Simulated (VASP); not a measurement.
# SiF2: relaxation of the atoms with PBEsol

System: SiF2, in a box.

```
CELL_PARAMETERS angstrom
15.00000 0.00000 0.00000
0.00000 15.50000 0.00000
0.00000 0.00000 16.00000
ATOMIC_POSITIONS crystal
Si 0.50115 0.49943 0.45909
F 0.58213 0.50133 0.51882
F 0.41673 0.49924 0.52210
```

```
Program                : VASP 6.6.1
Task                   : relaxation of the atoms
Functional             : PBEsol
Potentials or basis    : VASP PAW PBE potentials, release 64 (Si, F)
Cutoff                 : 520 eV
k mesh                 : 1 × 1 × 1
Occupations            : gaussian, width 0.005 eV
Spin                   : no spin polarisation
Dipole correction      : no
Further INCAR settings : ALGO = Normal; EDIFF = 1e-07; ISYM = 0; NELMDL = -8; IBRION = 2; EDIFFG = -0.01; NSW = 100
```

```yaml
Energy_gained_by_relaxing: 29.4 meV/atom
Ionic_steps: 13
Largest_force_after_relaxing: 0.005 eV/Å
Gap_between_the_frontier_levels: 4.12 eV
```

Forces in eV/Å, atoms in the order of the input:
```
Si  -0.005  0.000  0.000
F    0.002  0.000  0.001
F    0.003  0.000 -0.001
```

Step by step:
| step | energy change (eV) | largest force (eV/Å) | pressure (GPa) |
| --- | --- | --- | --- |
| 1 | 0.0000 | 2.6056 | 0.05 |
| 2 | 0.2200 | 3.0878 | -0.08 |
| 3 | -0.0873 | 0.1651 | 0.00 |
| 4 | -0.0874 | 0.1551 | 0.00 |
| 5 | -0.0874 | 0.1601 | 0.00 |
| 6 | -0.0875 | 0.1832 | -0.01 |
| 7 | -0.0878 | 0.0661 | -0.01 |
| 8 | -0.0880 | 0.0534 | -0.01 |
| 9 | -0.0881 | 0.0752 | -0.01 |
| 10 | -0.0882 | 0.0310 | 0.00 |
| 11 | -0.0882 | 0.0164 | 0.00 |
| 12 | -0.0882 | 0.0158 | 0.00 |
| 13 | -0.0882 | 0.0050 | 0.00 |

Final structure:
```
CELL_PARAMETERS angstrom
15.00000 0.00000 0.00000
0.00000 15.50000 0.00000
0.00000 0.00000 16.00000
ATOMIC_POSITIONS crystal
Si 0.49942 0.49938 0.45707
F 0.58347 0.50137 0.52046
F 0.41711 0.49925 0.52248
```

Levels at points of the mesh, in eV from the valence-band top:
```
           k point  band 6  band 7  band 8  band 9  band 10  band 11  band 12  band 13
(0.00, 0.00, 0.00)   -4.00   -3.26   -2.77    0.00     4.12     6.43     6.81     7.11
```

It took 38 min on 1 thread of Intel Xeon 8259CL (shared host), peak memory 2.2 GiB.

Caveat: the PAW data sets were made with another functional, which shifts forces and pressure a little.
